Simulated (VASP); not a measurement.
BAs: single point with r2SCAN

The system is BAs.

```
B As
1.0
     0.00000    2.39126    2.39126
     2.39126    0.00000    2.39126
     2.39126    2.39126    0.00000
B As
1 1
Direct
  0.00000 0.00000 0.00000
  0.25000 0.25000 0.25000
```

```json
{
  "Program": "VASP 6.6.1",
  "Task": "single point",
  "Functional": "r2SCAN",
  "Potentials or basis": "VASP PAW PBE potentials, release 64 (B, As)",
  "Cutoff": "550 eV",
  "k mesh": "10 × 10 × 10",
  "Occupations": "gaussian, width 0.02 eV",
  "Spin": "no spin polarisation",
  "Dipole correction": "no",
  "Further INCAR settings": "ALGO = Normal; EDIFF = 1e-06; NBANDS = 11"
}
```

- Pressure: 0.4 GPa
- Band gap on the k mesh: 1.37 eV (least direct gap 3.44 eV)

Levels at points of the mesh, in eV from the valence-band top:
```
           k point  band 1  band 2  band 3  band 4  band 5  band 6  band 7  band 8  band 9
(0.00, 0.00, 0.00)  -16.13    0.00    0.00    0.00    3.44    3.44    3.44    5.11   10.36
(0.50, 0.00, 0.00)  -13.11   -9.22   -1.93   -1.93    2.95    5.05    5.05    9.57   13.61
(0.50, 0.50, 0.00)  -11.68   -9.04   -4.30   -4.30    1.62    1.70   12.13   12.13   13.85
```

It took 53 s on 1 thread of Intel Xeon 8481C, with other jobs on the host, peak memory 0.17 GiB.

Caveat: the PAW data sets were made with another functional, which shifts forces and pressure a little. A k mesh can miss the band edges.
